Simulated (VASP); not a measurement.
Crystal: Mg2O.

```
Mg O
1.0
     4.28769    0.00000    0.00000
    -2.14385    3.71325    0.00000
     0.00000    0.00000    5.92086
Mg O
4 2
Cartesian
  0.0000 0.0000 2.9604
  2.2231 0.0000 0.0000
  -1.1115 1.9253 0.0000
  1.0323 1.7880 0.0000
  0.0000 2.4755 2.9604
  2.1438 1.2377 2.9604
```

The cell was generated, and may not be a known phase.

```yaml
Program: VASP 6.6.1
Task: relaxation of cell and atoms
Functional: PBE
Potentials_or_basis: VASP PAW PBE potentials, release 64 (Mg, O)
Cutoff: 600 eV
k_mesh: 4 × 4 × 3
Occupations: gaussian, width 0.2 eV
Spin: no spin polarisation
```

At the start: pressure 23.4 GPa; volume 15.71 Å³/atom.

Q: How do energy, volume and symmetry change on relaxing?

A: Over 21 steps the energy falls by 2551.0 meV/atom and the volume is 13.67 Å³/atom (-13.0 %); space group P-62m (No. 189, to 0.1 Å) before, P6/mmm (No. 191, to 0.1 Å).

Step by step:
```
step  energy change (eV)  largest force (eV/Å)  pressure (GPa)  volume (Å³)
   1              0.0000                1.1505           23.44        94.27
   2             -5.4092                0.4667           -5.14       126.30
   3             -5.6001                0.3567           -7.20       131.37
   4             -5.7042                0.1645          -10.55       141.49
   5             -5.6879                0.2678           -8.77       135.80
   6             -8.5809                0.0709          -10.95       118.83
   7             -5.6743                0.7372           69.33        60.08
   8            -10.8299                0.1420          -10.68       107.43
   9            -14.7267                0.6172           -2.40        84.70
  10            -14.2165                0.7601           16.15        72.63
  11            -14.9884                0.6734            1.48        80.91
  12            -15.0090                0.6942            3.40        79.43
  13            -15.0303                0.5316           -0.31        82.04
  14            -15.0735                0.6016            1.26        80.90
  15            -15.1625                0.4524           -1.68        83.18
  16            -15.1779                0.3720           -3.30        84.61
  17            -15.2396                0.2770           -1.60        83.12
  18            -15.2728                0.1462            1.08        81.00
  19            -15.3018                0.0677            0.85        81.10
  20            -15.3037                0.0429            0.78        81.13
  21            -15.3061                0.0283           -0.36        82.02
```

Final structure:
```xyz
6
Lattice="5.7838 0.0000 0.0000 -2.8919 5.0089 0.0000 0.0000 0.0000 2.8312" Properties=species:S:1:pos:R:3 pbc="T T T"
Mg    2.8919    5.0089    1.4156
Mg    0.0146    5.0089    0.0000
Mg    4.3305    2.5171    0.0000
Mg    1.4387    2.4918    2.8312
O     0.0000    3.3393    1.4156
O     2.8919    1.6696    1.4156
```

Caveat: the k points lie up to 0.74 Å⁻¹ apart in the final cell, too coarse for converged energies and pressures of a metal; a cell axis changed by over 15 % at a fixed basis, so the end point is rough.

The PBE cell relaxation behind this (6 atoms in its input) needed 6.7 min on one MPI rank of Intel Xeon 8481C. Launch command: `mpirun -np 1 vasp_std > vasp.out`. The host was shared with other jobs, which can slow a run.
